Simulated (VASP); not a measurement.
# Si2Bi2Se (C2/m) in VASP: single point with PBE

Aim: the single point of Si2Bi2Se with PBE.

Program: VASP 6.6.1. These are calculated values, not measurements. Logs are shortened: lines on timing, memory, paths and dates and some standing lists are left out, and cuts for length are marked.

### Step 1. The cell of the first run

The typed cell holds 5 atoms: a = 5.179 Å, b = 5.179 Å, c = 5.523 Å, α = 90.02°, β = 90.02°, γ = 107.88°.

The cell was generated, and may not be a known phase.

### Step 2. Single point, PBE

INCAR

```
SYSTEM = Si2Bi2Se
PREC = Accurate ; ENCUT = 500
EDIFF = 1E-6 ; ISMEAR = 0
SIGMA = 0.15 ; LREAL = .False.
LASPH = .True. ; NELM = 120
ALGO = Normal ; ISIF = 2
LWAVE = .False. ; LCHARG = .False.
GGA = PE ; NBANDS = 30
GGA_COMPAT = .False.
```

KPOINTS

```
Automatic mesh
0
Gamma
  3 3 2
  0 0 0
```

POSCAR

```
Si2Bi2Se
1.0
    3.0483545686     -4.1867903528      0.0493387252
    3.0483545686      4.1867903528      0.0493387252
   -0.0931474953      0.0000000000      5.5222710074
Si Bi Se
2 2 1
Direct
    0.5000000000      0.0000000000      0.0000000000
    0.0000000000      0.5000000000      0.0000000000
    0.0000000000      0.5000000000      0.5000000000
    0.5000000000      0.0000000000      0.5000000000
    0.0000000000      0.0000000000      0.0000000000
```

Potentials or basis: VASP PAW PBE potentials, release 64 (Si, Bi_d, Se).

Launch:

```bash
$ cat potpaw_PBE.64/Si/POTCAR potpaw_PBE.64/Bi_d/POTCAR potpaw_PBE.64/Se/POTCAR > POTCAR
$ mpirun -np 1 vasp_std > vasp.out
```

OUTCAR:

```text
SYSTEM = Si2Bi2Se
   PREC = Accurate
   ENCUT = 500
   EDIFF = 1E-6
   ISMEAR = 0
   LREAL = .False.
   LASPH = .True.
   NELM = 120
   ISIF = 2
   GGA = PE

 ion  position               nearest neighbor table
   1  0.500  0.000  0.000-   5 2.59   5 2.59   4 2.76   4 2.76   2 3.05   2 3.05
   2  0.000  0.500  0.000-   5 2.59   5 2.59   3 2.76   3 2.76   1 3.05   1 3.05
   3  0.000  0.500  0.500-   2 2.76   2 2.76   4 3.05   4 3.05
   4  0.500  0.000  0.500-   1 2.76   1 2.76   3 3.05   3 3.05
   5  0.000  0.000  0.000-   1 2.59   2 2.59   2 2.59   1 2.59

  LATTYP: Found a base centered monoclinic cell.
 ALAT       =     6.0975076501
 B/A-ratio  =     1.3732792456
 C/A-ratio  =     0.9057891939
 COS(beta)  =    -0.0006820573

  Lattice vectors:

 A1 = (   3.0483545686,  -4.1867903528,   0.0493387252)
 A2 = (   3.0483545686,   4.1867903528,   0.0493387252)
 A3 = (  -0.0931474953,   0.0000000000,   5.5222710074)

Analysis of symmetry for initial positions (statically):
=====================================================================
 Subroutine PRICEL returns:
 Original cell was already a primitive cell.

 Routine SETGRP: Setting up the symmetry group for a
 base centered monoclinic supercell.

 Subroutine GETGRP returns: Found  4 space group operations
 (whereof  4 operations were pure point group operations)
 out of a pool of  4 trial point group operations.

The static configuration has the point symmetry C_2h.

Analysis of symmetry for dynamics (positions and initial velocities):
=====================================================================
 Subroutine PRICEL returns:
 Original cell was already a primitive cell.

 Routine SETGRP: Setting up the symmetry group for a
 base centered monoclinic supercell.

 Subroutine GETGRP returns: Found  4 space group operations
 (whereof  4 operations were pure point group operations)
 out of a pool of  4 trial point group operations.

The dynamic configuration has the point symmetry C_2h.

 Subroutine INISYM returns: Found  4 space group operations
 (whereof  4 operations are pure point group operations),
 and found     1 'primitive' translations

----------------------------------------------------------------------------------------

                                     Primitive cell

  volume of cell :     140.9980

  direct lattice vectors                    reciprocal lattice vectors
     3.048354569 -4.186790353  0.049338725     0.163978147 -0.119423223  0.002765919
     3.048354569  4.186790353  0.049338725     0.163978147  0.119423223  0.002765919
    -0.093147495  0.000000000  5.522271007    -0.002930125  0.000000000  0.181035495

  length of vectors
     5.179200068  5.179200068  5.523056539     0.202875305  0.202875305  0.181059206

  position of ions in fractional coordinates (direct lattice)
     0.500000000  1.000000000  0.000000000
     1.000000000  0.500000000  0.000000000
     0.000000000  0.500000000  0.500000000
     0.500000000  0.000000000  0.500000000
     0.000000000  0.000000000  0.000000000

  ion indices of the primitive-cell ions
   primitive index   ion index
                 1           1
                 2           2
                 3           3
                 4           4
                 5           5

----------------------------------------------------------------------------------------

 KPOINTS: Automatic mesh

Automatic generation of k-mesh.
 Grid dimensions read from file:
 generate k-points for:    3    3    2

 Generating k-lattice:

  Cartesian coordinates                     Fractional coordinates (reciprocal lattice)
     0.054659382 -0.039807741  0.000921973     0.333333333  0.000000000  0.000000000
     0.054659382  0.039807741  0.000921973     0.000000000  0.333333333  0.000000000
    -0.001465063  0.000000000  0.090517748     0.000000000  0.000000000  0.500000000

  Length of vectors
     0.067625102  0.067625102  0.090529603

  Shift w.r.t. Gamma in fractional coordinates (k-lattice)
     0.000000000  0.000000000  0.000000000

 Subroutine IBZKPT returns following result:
 ===========================================

 Found      8 irreducible k-points:

 Following reciprocal coordinates:
            Coordinates               Weight
  0.000000  0.000000  0.000000      1.000000
  0.333333  0.000000  0.000000      4.000000
  0.333333  0.333333  0.000000      2.000000
 -0.333333  0.333333  0.000000      2.000000
  0.000000  0.000000  0.500000      1.000000
  0.333333 -0.000000  0.500000      4.000000
  0.333333  0.333333  0.500000      2.000000
 -0.333333  0.333333  0.500000      2.000000
   k-points           NKPTS =      8   k-points in BZ     NKDIM =      8   number of bands    NBANDS=     30
   number of dos      NEDOS =    301   number of ions     NIONS =      5
   total plane-waves  NPLWV =  64000
   dimension x,y,z NGX =    40 NGY =   40 NGZ =   40
   dimension x,y,z NGXF=    80 NGYF=   80 NGZF=   80
   ions per type =               2   2   1
   NGX,Y,Z   is equivalent  to a cutoff of  12.84, 12.84, 12.04 a.u.
   NGXF,Y,Z  is equivalent  to a cutoff of  25.68, 25.68, 24.08 a.u.
 SYSTEM =  Si2Bi2Se
   PREC   = accura    normal or accurate (medium, high low for compatibility)
   ISTART =      0    job   : 0-new  1-cont  2-samecut
   ICHARG =      2    charge: 1-file 2-atom 10-const
   ISPIN  =      1    spin polarized calculation?
   LNONCOLLINEAR =      F non collinear calculations
   LSORBIT =      F    spin-orbit coupling
   LASPH  =      T    aspherical Exc in radial PAW
   ENCUT  =  500.0 eV  36.75 Ry    6.06 a.u.   9.44  9.44 10.07*2*pi/ulx,y,z
   NELM   =    120;   NELMIN=  2; NELMDL= -5     # of ELM steps
   EDIFF  = 0.1E-05   stopping-criterion for ELM
   LREAL  =      F    real-space projection
   EDIFFG = 0.1E-04   stopping-criterion for IOM
   NSW    =      0    number of steps for IOM
   IBRION =     -1    ionic relax: 0-MD 1-quasi-New 2-CG
   NFREE  =      0    steps in history (QN), initial steepest desc. (CG)
   ISIF   =      2    stress and relaxation
   ISYM   =      2    0-nonsym 1-usesym 2-fastsym
   POTIM  = 0.5000    time-step for ionic-motion
   TEBEG  =    0.0;   TEEND  =   0.0 temperature during run
   PSTRESS=    0.0 pullay stress
   NELECT =      44.0000    total number of electrons
   NUPDOWN=      -1.0000    fix difference up-down
   EMIN   =  10.00;   EMAX   =-10.00  energy-range for DOS
   EFERMI =   0.00;   METHOD = LEGACY
   ISMEAR =     0;   SIGMA  =   0.15  broadening in eV -4-tet -1-fermi 0-gaus
   EFERMI_NEDOS =   21; number of points for ismear=-14 and -15
   IALGO  =     38    algorithm
   IMIX   =      4    mixing-type and parameters
     AMIX     =   0.40;   BMIX     =  1.00
     AMIX_MAG =   1.60;   BMIX_MAG =  1.00
  volume/ion in A,a.u.               =      28.20       190.30
  Fermi-wavevector in a.u.,A,eV,Ry     =   1.110422  2.098393 16.776488  1.233037
  Thomas-Fermi vector in A             =   2.246973
   LORBIT       =      0    0 simple, 1 ext, 2 COOP (PROOUT), +10 PAW based schemes
   GGA     = PE    functional components
   LHFCALC =     F    Hartree Fock is set to
   AEXX    =    0.0000 exact exchange contribution
   IVDW    =     0    specifies the selected vdW correction
   LEPSILON=     F    determine dielectric tensor
   LRPA    =     F    only Hartree local field effects (RPA)
 non-spin polarized calculation
 Gauss-broadening in eV      SIGMA  =   0.15
  energy-cutoff  :      500.00
  volume of cell :      141.00
 maximum number of plane-waves:      3608
 NGX is ok and might be reduce to    40

 number of electron      43.9999979 magnetization

 Free energy of the ion-electron system (eV)
  ---------------------------------------------------
  ext. energy  EPLUGINS =         0.00000000
  ---------------------------------------------------
  free energy    TOTEN  =       -19.75768555 eV

  energy without entropy =      -19.73136965  energy(sigma->0) =      -19.74452760

 E-fermi :   5.2937     XC(G=0):  -9.3043

 val. band max:        5.2716106317   @ k =   0.3333  -0.0000   0.5000
 cond. band min:       5.6325091616   @ k =   0.0000   0.0000   0.5000
 fundamental gap:      0.3608985299
 Fermi energy:         5.2936887757

 k-point     1 :       0.0000    0.0000    0.0000
  band No.  band energies     occupation
      1     -17.8638      2.00000
      2     -17.6803      2.00000
      3     -17.5862      2.00000
      4     -17.5861      2.00000
      5     -17.5647      2.00000
      6     -17.5359      2.00000
[... 22 lines left out ...]
     29      10.4485      0.00000
     30      11.5085      0.00000

 k-point     2 :       0.3333    0.0000    0.0000
  band No.  band energies     occupation
      1     -17.7503      2.00000
      2     -17.6372      2.00000
      3     -17.6101      2.00000
      4     -17.5540      2.00000
      5     -17.5516      2.00000
      6     -17.5325      2.00000
[... 22 lines left out ...]
     29      10.1649      0.00000
     30      10.4966      0.00000

 k-point     3 :       0.3333    0.3333    0.0000
  band No.  band energies     occupation
      1     -17.7496      2.00000
      2     -17.6376      2.00000
      3     -17.6139      2.00000
      4     -17.5509      2.00000
      5     -17.5420      2.00000
      6     -17.5366      2.00000
[... 22 lines left out ...]
     29       9.9068      0.00000
     30      11.0372      0.00000

 k-point     4 :      -0.3333    0.3333    0.0000
  band No.  band energies     occupation
      1     -17.8627      2.00000
      2     -17.6808      2.00000
      3     -17.5916      2.00000
      4     -17.5781      2.00000
      5     -17.5546      2.00000
      6     -17.5402      2.00000
[... 22 lines left out ...]
     29      11.2774      0.00000
     30      11.5639      0.00000

 k-point     5 :       0.0000    0.0000    0.5000
  band No.  band energies     occupation
      1     -17.8620      2.00000
      2     -17.6809      2.00000
      3     -17.5850      2.00000
      4     -17.5822      2.00000
      5     -17.5629      2.00000
      6     -17.5362      2.00000
[... 22 lines left out ...]
     29       9.6523      0.00000
     30      11.1132      0.00000

 k-point     6 :       0.3333   -0.0000    0.5000
  band No.  band energies     occupation
      1     -17.7476      2.00000
      2     -17.6377      2.00000
      3     -17.6059      2.00000
      4     -17.5523      2.00000
      5     -17.5518      2.00000
      6     -17.5329      2.00000
[... 22 lines left out ...]
     29       9.0016      0.00000
     30      10.5372      0.00000

 k-point     7 :       0.3333    0.3333    0.5000
  band No.  band energies     occupation
      1     -17.7470      2.00000
      2     -17.6382      2.00000
      3     -17.6096      2.00000
      4     -17.5511      2.00000
      5     -17.5407      2.00000
      6     -17.5373      2.00000
[... 22 lines left out ...]
     29       8.6049      0.00000
     30       8.8534      0.00000

 k-point     8 :      -0.3333    0.3333    0.5000
  band No.  band energies     occupation
      1     -17.8609      2.00000
      2     -17.6815      2.00000
      3     -17.5878      2.00000
      4     -17.5774      2.00000
      5     -17.5524      2.00000
      6     -17.5409      2.00000
[... 22 lines left out ...]
     29      10.0641      0.00000
     30      11.4830      0.00000

------------------------ aborting loop because EDIFF is reached ----------------------------------------

  FORCE on cell =-STRESS in cart. coord.  units (eV):
  Direction    XX          YY          ZZ          XY          YZ          ZX
  --------------------------------------------------------------------------------------
  -------------------------------------------------------------------------------------
  Total        0.4297303      0.0008104      0.1227013      0.0000000      0.0000000      0.0181688
  in kB        4.8830771      0.0092084      1.3942692      0.0000000      0.0000000      0.2064539
  external PRESSURE =       2.0955182 kB  Pullay stress =       0.0000000 kB

 VOLUME and BASIS-vectors are now :
 -----------------------------------------------------------------------------
  energy-cutoff  :      500.00
  volume of cell :      141.00
      direct lattice vectors                 reciprocal lattice vectors
     3.048354569 -4.186790353  0.049338725     0.163978147 -0.119423223  0.002765919
     3.048354569  4.186790353  0.049338725     0.163978147  0.119423223  0.002765919
    -0.093147495  0.000000000  5.522271007    -0.002930125  0.000000000  0.181035495

 POSITION                                       TOTAL-FORCE (eV/Angst)
 -----------------------------------------------------------------------------------
      1.52418     -2.09340      0.02467         0.000000     -0.000000     -0.000000
      1.52418      2.09340      0.02467         0.000000     -0.000000      0.000000
      1.47760      2.09340      2.78580         0.000000     -0.000000      0.000000
      1.47760     -2.09340      2.78580        -0.000000      0.000000      0.000000
      0.00000      0.00000      0.00000        -0.000000     -0.000000      0.000000
 -----------------------------------------------------------------------------------
    total drift:                               -0.000000      0.000000     -0.000000

  FREE ENERGIE OF THE ION-ELECTRON SYSTEM (eV)
  ---------------------------------------------------
  free  energy   TOTEN  =       -19.7576855455 eV

  energy  without entropy=      -19.7313696455  energy(sigma->0) =      -19.74452760
```

Wall time 29 s (1 thread of Intel Xeon (Emerald Rapids), shared host); peak memory 0.25 GiB.

What came out:

```
Free energy            : -19.7577 eV
Pressure               : 0.2 GPa
Band gap on the k mesh : zero (bands 22 and 23 overlap by 1.48 eV)
```

Stress tensor (GPa, compression positive):
```
0.49 0.00 0.02
0.00 0.00 0.00
0.02 0.00 0.14
```

Levels at points of the mesh, in eV from the Fermi level:
| k point | band 19 | band 20 | band 21 | band 22 | band 23 | band 24 | band 25 | band 26 |
| --- | --- | --- | --- | --- | --- | --- | --- | --- |
| (0.00, 0.00, 0.00) | -3.40 | -2.65 | -1.12 | -0.56 | 0.40 | 1.12 | 2.73 | 3.41 |
| (0.00, 0.00, 0.50) | -2.33 | -1.22 | -0.45 | -0.23 | 0.34 | 1.35 | 2.69 | 3.15 |

Caveat: the k points lie up to 0.57 Å⁻¹ apart, too coarse for converged energies and pressures of a metal; spin-orbit coupling is left out, which moves the levels of the heavy elements.

The gap in the log of VASP goes by the Fermi energy; the results here count the filled bands.